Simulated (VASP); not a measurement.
# AlAs4 in VASP: further runs, part 2 of 2

VASP 6.6.1. The steps go on from the part before.

**3. Single point, PBE**

This run uses another cell than the first one, of 21.60 Å³/atom, 0.991 times its volume.

Input file INCAR:

```
  PREC = Accurate
  ENCUT = 500
  EDIFF = 1E-6
  ISMEAR = 0
  SIGMA = 0.2
  LREAL = F
  LASPH = T
  NELM = 120
  ALGO = Normal
  ISIF = 2
  LWAVE = F
  LCHARG = F
  GGA = PE
  NBANDS = 20
  GGA_COMPAT = F
```

Input file KPOINTS:

```
regular mesh
0
Gamma
  4 4 4
```

Input file POSCAR:

```
AlAs4
1.0
   -3.0002201932      3.0002201932      3.0002201932
    3.0002201932     -3.0002201932      3.0002201932
    3.0002201932      3.0002201932     -3.0002201932
Al As
1 4
Direct
    0.0000000000      0.0000000000      0.0000000000
    0.5000000000      0.5000000000      0.5000000000
    0.0000000000      0.0000000000      0.5000000000
    0.0000000000      0.5000000000      0.0000000000
    0.5000000000      0.0000000000      0.0000000000
```

Potentials or basis: VASP PAW PBE potentials, release 64 (Al, As).

Run with:

```bash
> cat potpaw_PBE.64/Al/POTCAR potpaw_PBE.64/As/POTCAR > POTCAR
> mpirun -np 1 vasp_std > vasp.out
```

OUTCAR:

```text
PREC = Accurate
   ENCUT = 500
   EDIFF = 1E-6
   ISMEAR = 0
   LREAL = F
   LASPH = T
   NELM = 120
   ISIF = 2
   GGA = PE

 ion  position               nearest neighbor table
   1  0.000  0.000  0.000-   2 2.60   3 2.60   4 2.60   5 2.60   3 2.60   4 2.60   5 2.60   2 2.60

   2  0.500  0.500  0.500-   1 2.60   1 2.60
   3  0.000  0.000  0.500-   1 2.60   1 2.60
   4  0.000  0.500  0.000-   1 2.60   1 2.60
   5  0.500  0.000  0.000-   1 2.60   1 2.60

  LATTYP: Found a body centered cubic cell.
 ALAT       =     6.0004403864

  Lattice vectors:

 A1 = (  -3.0002201932,   3.0002201932,   3.0002201932)
 A2 = (   3.0002201932,  -3.0002201932,   3.0002201932)
 A3 = (   3.0002201932,   3.0002201932,  -3.0002201932)

Analysis of symmetry for initial positions (statically):
=====================================================================
 Subroutine PRICEL returns:
 Original cell was already a primitive cell.

 Routine SETGRP: Setting up the symmetry group for a
 body centered cubic supercell.

 Subroutine GETGRP returns: Found 48 space group operations
 (whereof 48 operations were pure point group operations)
 out of a pool of 48 trial point group operations.

The static configuration has the point symmetry O_h .

Analysis of symmetry for dynamics (positions and initial velocities):
=====================================================================
 Subroutine PRICEL returns:
 Original cell was already a primitive cell.

 Routine SETGRP: Setting up the symmetry group for a
 body centered cubic supercell.

 Subroutine GETGRP returns: Found 48 space group operations
 (whereof 48 operations were pure point group operations)
 out of a pool of 48 trial point group operations.

[... 105 lines left out ...]
   EFERMI_NEDOS =   21; number of points for ismear=-14 and -15
   IALGO  =     38    algorithm
   IMIX   =      4    mixing-type and parameters
     AMIX     =   0.40;   BMIX     =  1.00
     AMIX_MAG =   1.60;   BMIX_MAG =  1.00
  volume/ion in A,a.u.               =      21.60       145.80
  Fermi-wavevector in a.u.,A,eV,Ry     =   0.977562  1.847324 13.002101  0.955627
  Thomas-Fermi vector in A             =   2.108269
   LORBIT       =      0    0 simple, 1 ext, 2 COOP (PROOUT), +10 PAW based schemes
   GGA     = PE    functional components
   LHFCALC =     F    Hartree Fock is set to
   AEXX    =    0.0000 exact exchange contribution
   IVDW    =     0    specifies the selected vdW correction
   LEPSILON=     F    determine dielectric tensor
   LRPA    =     F    only Hartree local field effects (RPA)
 non-spin polarized calculation
 Gauss-broadening in eV      SIGMA  =   0.20
  energy-cutoff  :      500.00
  volume of cell :      108.02
 maximum number of plane-waves:      2760
 NGX is ok and might be reduce to    40
   NGX = 19   NGY = 19   NGZ = 19

 number of electron      22.9999999 magnetization

 Free energy of the ion-electron system (eV)
  ---------------------------------------------------
  ext. energy  EPLUGINS =         0.00000000
  ---------------------------------------------------
  free energy    TOTEN  =       -21.15349732 eV

  energy without entropy =      -21.12619099  energy(sigma->0) =      -21.13984415

 E-fermi :   5.0536     XC(G=0):  -9.7615

 val. band max:        4.6240317674   @ k =   0.2500   0.2500   0.0000
 cond. band min:       5.1201918553   @ k =   0.5000   0.0000   0.0000
 fundamental gap:      0.4961600879
 Fermi energy:         5.0535711162

 k-point     1 :       0.0000    0.0000    0.0000
  band No.  band energies     occupation
      1      -8.8379      2.00000
      2      -4.4375      2.00000
      3      -4.4375      2.00000
      4      -4.4375      2.00000
      5      -0.3134      2.00000
      6      -0.3134      2.00000
[... 173 lines left out ...]
     19       8.9918      0.00000
     20      11.0455      0.00000

------------------------ aborting loop because EDIFF is reached ----------------------------------------

  FORCE on cell =-STRESS in cart. coord.  units (eV):
  Direction    XX          YY          ZZ          XY          YZ          ZX
  --------------------------------------------------------------------------------------
  -------------------------------------------------------------------------------------
  Total        0.4225985      0.4225985      0.4225985      0.0000000      0.0000000     -0.0000000
  in kB        6.2678584      6.2678584      6.2678584      0.0000000      0.0000000     -0.0000000
  external PRESSURE =       6.2678584 kB  Pullay stress =       0.0000000 kB

 VOLUME and BASIS-vectors are now :
 -----------------------------------------------------------------------------
  energy-cutoff  :      500.00
  volume of cell :      108.02
      direct lattice vectors                 reciprocal lattice vectors
    -3.000220193  3.000220193  3.000220193     0.000000000  0.166654435  0.166654435
     3.000220193 -3.000220193  3.000220193     0.166654435  0.000000000  0.166654435
     3.000220193  3.000220193 -3.000220193     0.166654435  0.166654435  0.000000000

 POSITION                                       TOTAL-FORCE (eV/Angst)
 -----------------------------------------------------------------------------------
      0.00000      0.00000      0.00000        -0.000000      0.000000      0.000000
      1.50011      1.50011      1.50011         0.000000     -0.000000      0.000000
      1.50011      1.50011     -1.50011         0.000000     -0.000000     -0.000000
      1.50011     -1.50011      1.50011        -0.000000      0.000000     -0.000000
     -1.50011      1.50011      1.50011         0.000000     -0.000000     -0.000000
 -----------------------------------------------------------------------------------
    total drift:                                0.000000     -0.000000      0.000000

  FREE ENERGIE OF THE ION-ELECTRON SYSTEM (eV)
  ---------------------------------------------------
  free  energy   TOTEN  =       -21.1534973161 eV

  energy  without entropy=      -21.1261909889  energy(sigma->0) =      -21.13984415
```

OSZICAR:

```text
N       E                     dE             d eps       ncg     rms          rms(c)
DAV:   1     0.676108456336E+02    0.67611E+02   -0.83195E+03   320   0.880E+02
DAV:   2    -0.162499911876E+02   -0.83861E+02   -0.80894E+02   420   0.139E+02
DAV:   3    -0.212313422784E+02   -0.49814E+01   -0.49358E+01   392   0.343E+01
DAV:   4    -0.212835062373E+02   -0.52164E-01   -0.52127E-01   368   0.399E+00
DAV:   5    -0.212842026555E+02   -0.69642E-03   -0.69639E-03   428   0.494E-01    0.423E+00
DAV:   6    -0.211820178630E+02    0.10218E+00   -0.10622E-01   360   0.132E+00    0.250E+00
DAV:   7    -0.211530690671E+02    0.28949E-01   -0.10073E-01   368   0.139E+00    0.351E-01
DAV:   8    -0.211532918882E+02   -0.22282E-03   -0.12783E-02   368   0.483E-01    0.138E-01
DAV:   9    -0.211535345936E+02   -0.24271E-03   -0.77403E-04   352   0.131E-01    0.485E-02
DAV:  10    -0.211534934668E+02    0.41127E-04   -0.18870E-04   380   0.562E-02    0.856E-03
DAV:  11    -0.211534966709E+02   -0.32040E-05   -0.14872E-05   396   0.183E-02    0.458E-03
DAV:  12    -0.211534973161E+02   -0.64522E-06   -0.36706E-06   352   0.783E-03
   1 F= -.21153497E+02 E0= -.21139844E+02  d E =-.273063E-01
```

Wall time 48 s (1 thread of Intel Xeon 8259CL, shared host); peak memory 0.23 GiB.

What came out:

```yaml
Free_energy: -21.1535 eV
Pressure: 0.6 GPa
```

Levels at points of the mesh, in eV from the Fermi level:
| k point | band 9 | band 10 | band 11 | band 12 | band 13 | band 14 |
| --- | --- | --- | --- | --- | --- | --- |
| (0.00, 0.00, 0.00) | -3.49 | -3.49 | -2.05 | 1.93 | 1.93 | 1.93 |
| (0.50, 0.00, 0.00) | -1.76 | -1.48 | -1.27 | -1.07 | 0.07 | 0.46 |
| (0.50, 0.50, 0.50) | -2.52 | -2.52 | 2.72 | 2.72 | 2.72 | 3.02 |

Caveat: the k points lie up to 0.37 Å⁻¹ apart.
